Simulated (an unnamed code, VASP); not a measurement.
AlP in VASP and in the unnamed code

```
P Al
1.0
     0.00000    2.72550    2.72550
     2.72550    0.00000    2.72550
     2.72550    2.72550    0.00000
P Al
1 1
Direct
  0.75000 0.75000 0.75000
  0.00000 0.00000 0.00000
```

Alike in both runs: task single point; functional LDA; k mesh 8 × 8 × 8; occupations fermi-dirac, width 0.01 eV; collinear spin.

|  | VASP | unnamed code |
| --- | --- | --- |
| version | VASP 6.6.1 | unnamed code |
| potentials or method | VASP PAW LDA potentials, release 64 (P, Al) | PseudoDojo standard (LDA files) |
| plane-wave cutoff (eV) | 500 | 653 |
| valence electrons in the cell | 8 | 8 |

The unnamed code gave:

| Property | Result |
| --- | --- |
| gap on the k mesh at the Fermi level (eV) | 1.44 |
| least direct gap on the mesh (eV) | 3.13 |
| net moment per atom (μB) | 0.00 |

What did VASP give for the same quantities?

gap on the k mesh at the Fermi level (eV): 1.43; least direct gap on the mesh (eV): 3.16; net moment per atom (μB): 0.00.

LDA's correlation is that of Perdew and Zunger in VASP and of Perdew and Wang (1992) in the unnamed code.

How long it took:

- unnamed code: 10 s of wall time on 1 thread of an Arm Neoverse V2, started by `dft run input.yaml --threads 1 --pin off --max-ram 2560MiB --backend cpu --events-out ev --progress --plain --runs-dir out`.

Each run was timed once on a host shared with other jobs, which can slow it. A run may also have computed things that aren't shown. The unnamed code was a development build. These times show the scale of the cost.
